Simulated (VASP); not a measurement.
# PbS (Fm-3m) in VASP: further runs

Aim: see how the results for PbS move with the level of theory and the settings. Levels: PBE, r2SCAN. Tasks: single point.

Program: VASP 6.6.1. These are calculated values, not measurements. Logs are shortened: lines on timing, memory, paths and dates and some standing lists are left out, and cuts for length are marked.

**1. The cell of the first run**

Symmetry: Fm-3m, No. 225, cubic system. The conventional cell has a = 6.067 Å, b = 6.067 Å, c = 6.067 Å, α = 90.00°, β = 90.00°, γ = 90.00°. Pb (site symmetry m-3m) has 6 S at 3.03 Å within 4.0 Å. S (site symmetry m-3m) has 6 Pb at 3.03 Å within 4.0 Å.

**2. Single point, PBE (27.92 Å³/atom)**

The input, INCAR:

```
ALGO = Normal
EDIFF = 1E-6
ENCUT = 500
GGA = PE
GGA_COMPAT = False
ISIF = 2
ISMEAR = 0
LASPH = True
LCHARG = False
LREAL = False
LWAVE = False
NBANDS = 17
NELM = 120
PREC = Accurate
SIGMA = 0.01
```

The input, KPOINTS:

```
k-points
0
Gamma
  6 6 6
```

The input, POSCAR:

```
PbS
1.0
    0.0000000000      3.0336884896      3.0336884896
    3.0336884896      0.0000000000      3.0336884896
    3.0336884896      3.0336884896      0.0000000000
Pb S
1 1
Direct
    0.0000000000      0.0000000000      0.0000000000
    0.5000000000      0.5000000000      0.5000000000
```

Potentials or basis: VASP PAW PBE potentials, release 64 (Pb_d, S).

On the command line:

```console
$ cat potpaw_PBE.64/Pb_d/POTCAR potpaw_PBE.64/S/POTCAR > POTCAR
$ mpirun -np 1 vasp_std > vasp.out
```

OUTCAR:

```text
EDIFF = 1E-6
   ENCUT = 500
   GGA = PE
   ISIF = 2
   ISMEAR = 0
   LASPH = True
   LREAL = False
   NELM = 120
   PREC = Accurate

 ion  position               nearest neighbor table
   1  0.000  0.000  0.000-   2 3.03   2 3.03   2 3.03   2 3.03   2 3.03   2 3.03
   2  0.500  0.500  0.500-   1 3.03   1 3.03   1 3.03   1 3.03   1 3.03   1 3.03

  LATTYP: Found a face centered cubic cell.
 ALAT       =     6.0673769792

  Lattice vectors:

 A1 = (   0.0000000000,   3.0336884896,   3.0336884896)
 A2 = (   3.0336884896,   0.0000000000,   3.0336884896)
 A3 = (   3.0336884896,   3.0336884896,   0.0000000000)

Analysis of symmetry for initial positions (statically):
=====================================================================
 Subroutine PRICEL returns:
 Original cell was already a primitive cell.

 Routine SETGRP: Setting up the symmetry group for a
 face centered cubic supercell.

 Subroutine GETGRP returns: Found 48 space group operations
 (whereof 48 operations were pure point group operations)
 out of a pool of 48 trial point group operations.

The static configuration has the point symmetry O_h .

Analysis of symmetry for dynamics (positions and initial velocities):
=====================================================================
 Subroutine PRICEL returns:
 Original cell was already a primitive cell.

 Routine SETGRP: Setting up the symmetry group for a
 face centered cubic supercell.

 Subroutine GETGRP returns: Found 48 space group operations
 (whereof 48 operations were pure point group operations)
 out of a pool of 48 trial point group operations.

The dynamic configuration has the point symmetry O_h .

 Subroutine INISYM returns: Found 48 space group operations
 (whereof 48 operations are pure point group operations),
 and found     1 'primitive' translations

----------------------------------------------------------------------------------------

                                     Primitive cell

  volume of cell :      55.8397

  direct lattice vectors                    reciprocal lattice vectors
     0.000000000  3.033688490  3.033688490    -0.164815867  0.164815867  0.164815867
     3.033688490  0.000000000  3.033688490     0.164815867 -0.164815867  0.164815867
     3.033688490  3.033688490  0.000000000     0.164815867  0.164815867 -0.164815867

  length of vectors
     4.290283406  4.290283406  4.290283406     0.285469456  0.285469456  0.285469456

  position of ions in fractional coordinates (direct lattice)
     0.000000000  0.000000000  0.000000000
     0.500000000  0.500000000  0.500000000

  ion indices of the primitive-cell ions
   primitive index   ion index
                 1           1
                 2           2

----------------------------------------------------------------------------------------

 KPOINTS: k-points

Automatic generation of k-mesh.
 Grid dimensions read from file:
 generate k-points for:    6    6    6

 Generating k-lattice:

  Cartesian coordinates                     Fractional coordinates (reciprocal lattice)
    -0.027469311  0.027469311  0.027469311     0.166666667  0.000000000  0.000000000
     0.027469311 -0.027469311  0.027469311     0.000000000  0.166666667  0.000000000
     0.027469311  0.027469311 -0.027469311     0.000000000  0.000000000  0.166666667

  Length of vectors
     0.047578243  0.047578243  0.047578243

  Shift w.r.t. Gamma in fractional coordinates (k-lattice)
     0.000000000  0.000000000  0.000000000

 Subroutine IBZKPT returns following result:
 ===========================================

 Found     16 irreducible k-points:

 Following reciprocal coordinates:
            Coordinates               Weight
  0.000000  0.000000  0.000000      1.000000
  0.166667  0.000000  0.000000      8.000000
  0.333333  0.000000  0.000000      8.000000
  0.500000  0.000000  0.000000      4.000000
  0.166667  0.166667  0.000000      6.000000
  0.333333  0.166667  0.000000     24.000000
[... 8 lines left out ...]
 -0.333333  0.333333  0.166667     24.000000
 -0.333333  0.500000  0.166667     12.000000
   k-points           NKPTS =     16   k-points in BZ     NKDIM =     16   number of bands    NBANDS=     17
   number of dos      NEDOS =    301   number of ions     NIONS =      2
   total plane-waves  NPLWV =  32768
   dimension x,y,z NGX =    32 NGY =   32 NGZ =   32
   dimension x,y,z NGXF=    64 NGYF=   64 NGZF=   64
   ions per type =               1   1
   NGX,Y,Z   is equivalent  to a cutoff of  12.40, 12.40, 12.40 a.u.
   NGXF,Y,Z  is equivalent  to a cutoff of  24.80, 24.80, 24.80 a.u.
 SYSTEM =  unknown system
   PREC   = accura    normal or accurate (medium, high low for compatibility)
   ISTART =      0    job   : 0-new  1-cont  2-samecut
   ICHARG =      2    charge: 1-file 2-atom 10-const
   ISPIN  =      1    spin polarized calculation?
   LNONCOLLINEAR =      F non collinear calculations
   LSORBIT =      F    spin-orbit coupling
   LASPH  =      T    aspherical Exc in radial PAW
   ENCUT  =  500.0 eV  36.75 Ry    6.06 a.u.   7.82  7.82  7.82*2*pi/ulx,y,z
   NELM   =    120;   NELMIN=  2; NELMDL= -5     # of ELM steps
   EDIFF  = 0.1E-05   stopping-criterion for ELM
   LREAL  =      F    real-space projection
   EDIFFG = 0.1E-04   stopping-criterion for IOM
   NSW    =      0    number of steps for IOM
   IBRION =     -1    ionic relax: 0-MD 1-quasi-New 2-CG
   NFREE  =      0    steps in history (QN), initial steepest desc. (CG)
   ISIF   =      2    stress and relaxation
   ISYM   =      2    0-nonsym 1-usesym 2-fastsym
   POTIM  = 0.5000    time-step for ionic-motion
   TEBEG  =    0.0;   TEEND  =   0.0 temperature during run
   PSTRESS=    0.0 pullay stress
   NELECT =      20.0000    total number of electrons
   NUPDOWN=      -1.0000    fix difference up-down
   EMIN   =  10.00;   EMAX   =-10.00  energy-range for DOS
   EFERMI =   0.00;   METHOD = LEGACY
   ISMEAR =     0;   SIGMA  =   0.01  broadening in eV -4-tet -1-fermi 0-gaus
   EFERMI_NEDOS =   21; number of points for ismear=-14 and -15
   IALGO  =     38    algorithm
   IMIX   =      4    mixing-type and parameters
     AMIX     =   0.40;   BMIX     =  1.00
     AMIX_MAG =   1.60;   BMIX_MAG =  1.00
  volume/ion in A,a.u.               =      27.92       188.41
  Fermi-wavevector in a.u.,A,eV,Ry     =   1.162618  2.197030 18.390743  1.351681
  Thomas-Fermi vector in A             =   2.299177
   LORBIT       =      0    0 simple, 1 ext, 2 COOP (PROOUT), +10 PAW based schemes
   GGA     = PE    functional components
   LHFCALC =     F    Hartree Fock is set to
   AEXX    =    0.0000 exact exchange contribution
   IVDW    =     0    specifies the selected vdW correction
   LEPSILON=     F    determine dielectric tensor
   LRPA    =     F    only Hartree local field effects (RPA)
 non-spin polarized calculation
 Gauss-broadening in eV      SIGMA  =   0.01
  energy-cutoff  :      500.00
  volume of cell :       55.84
 maximum number of plane-waves:      1435
   NGX = 15   NGY = 15   NGZ = 15

 number of electron      20.0000006 magnetization

 Free energy of the ion-electron system (eV)
  ---------------------------------------------------
  ext. energy  EPLUGINS =         0.00000000
  ---------------------------------------------------
  free energy    TOTEN  =        -8.76353909 eV

  energy without entropy =       -8.76353909  energy(sigma->0) =       -8.76353909

 E-fermi :   4.9686     XC(G=0):  -9.3672

 val. band max:        4.8943242334   @ k =   0.5000   0.0000   0.0000
 cond. band min:       5.4846832588   @ k =   0.5000   0.0000   0.0000
 fundamental gap:      0.5903590254
 Fermi energy:         4.9686261214

 k-point     1 :       0.0000    0.0000    0.0000
  band No.  band energies     occupation
      1     -11.7712      2.00000
      2     -11.7712      2.00000
      3     -11.7712      2.00000
      4     -11.7533      2.00000
      5     -11.7533      2.00000
      6      -8.0529      2.00000
[... 9 lines left out ...]
     16      11.8536      0.00000
     17      13.8040      0.00000

 k-point     2 :       0.1667    0.0000    0.0000
  band No.  band energies     occupation
      1     -11.7700      2.00000
      2     -11.7678      2.00000
      3     -11.7678      2.00000
      4     -11.7535      2.00000
      5     -11.7535      2.00000
      6      -7.8447      2.00000
[... 9 lines left out ...]
     16      12.4223      0.00000
     17      15.3319      0.00000

 k-point     3 :       0.3333    0.0000    0.0000
  band No.  band energies     occupation
      1     -11.7746      2.00000
      2     -11.7746      2.00000
      3     -11.7682      2.00000
      4     -11.7403      2.00000
      5     -11.7403      2.00000
      6      -7.3257      2.00000
[... 9 lines left out ...]
     16      13.7888      0.00000
     17      16.8542      0.00000

 k-point     4 :       0.5000    0.0000    0.0000
  band No.  band energies     occupation
      1     -11.7796      2.00000
      2     -11.7796      2.00000
      3     -11.7674      2.00000
      4     -11.7321      2.00000
      5     -11.7321      2.00000
      6      -6.9733      2.00000
[... 9 lines left out ...]
     16      15.1829      0.00000
     17      15.3702      0.00000
[... 183 lines left out ...]
      1     -11.8077      2.00000
      2     -11.7713      2.00000
      3     -11.7582      2.00000
      4     -11.7377      2.00000
      5     -11.7371      2.00000
      6      -6.9436      2.00000
[... 9 lines left out ...]
     16      15.5424      0.00000
     17      15.7699      0.00000

 k-point    15 :      -0.3333    0.3333    0.1667
  band No.  band energies     occupation
      1     -11.8150      2.00000
      2     -11.7635      2.00000
      3     -11.7535      2.00000
      4     -11.7519      2.00000
      5     -11.7298      2.00000
      6      -6.7030      2.00000
[... 9 lines left out ...]
     16      16.3655      0.00000
     17      16.6044      0.00000

 k-point    16 :      -0.3333    0.5000    0.1667
  band No.  band energies     occupation
      1     -11.8378      2.00000
      2     -11.7743      2.00000
      3     -11.7456      2.00000
      4     -11.7415      2.00000
      5     -11.7245      2.00000
      6      -6.6169      2.00000
[... 9 lines left out ...]
     16      16.5948      0.00000
     17      17.2592      0.00000

------------------------ aborting loop because EDIFF is reached ----------------------------------------

  FORCE on cell =-STRESS in cart. coord.  units (eV):
  Direction    XX          YY          ZZ          XY          YZ          ZX
  --------------------------------------------------------------------------------------
  -------------------------------------------------------------------------------------
  Total       -0.5324322     -0.5324322     -0.5324322     -0.0000000      0.0000000      0.0000000
  in kB      -15.2767838    -15.2767838    -15.2767838     -0.0000000      0.0000000      0.0000000
  external PRESSURE =     -15.2767838 kB  Pullay stress =       0.0000000 kB

 VOLUME and BASIS-vectors are now :
 -----------------------------------------------------------------------------
  energy-cutoff  :      500.00
  volume of cell :       55.84
      direct lattice vectors                 reciprocal lattice vectors
     0.000000000  3.033688490  3.033688490    -0.164815867  0.164815867  0.164815867
     3.033688490  0.000000000  3.033688490     0.164815867 -0.164815867  0.164815867
     3.033688490  3.033688490  0.000000000     0.164815867  0.164815867 -0.164815867

 POSITION                                       TOTAL-FORCE (eV/Angst)
 -----------------------------------------------------------------------------------
      0.00000      0.00000      0.00000        -0.000000      0.000000      0.000000
      3.03369      3.03369      3.03369         0.000000     -0.000000     -0.000000
 -----------------------------------------------------------------------------------
    total drift:                                0.000000     -0.000000     -0.000000

  FREE ENERGIE OF THE ION-ELECTRON SYSTEM (eV)
  ---------------------------------------------------
  free  energy   TOTEN  =        -8.7635390858 eV

  energy  without entropy=       -8.7635390858  energy(sigma->0) =       -8.76353909
```

It took 16 s on 1 thread of Intel Xeon 8259CL, shared host; peak memory 0.17 GiB.

What came out:

- Free energy: -8.7635 eV
- Pressure: -1.5 GPa
- Band gap on the k mesh: 0.59 eV

Caveat: spin-orbit coupling is left out, which moves the levels of the heavy elements. A k mesh can miss the band edges.

[end of part 1 of 2]
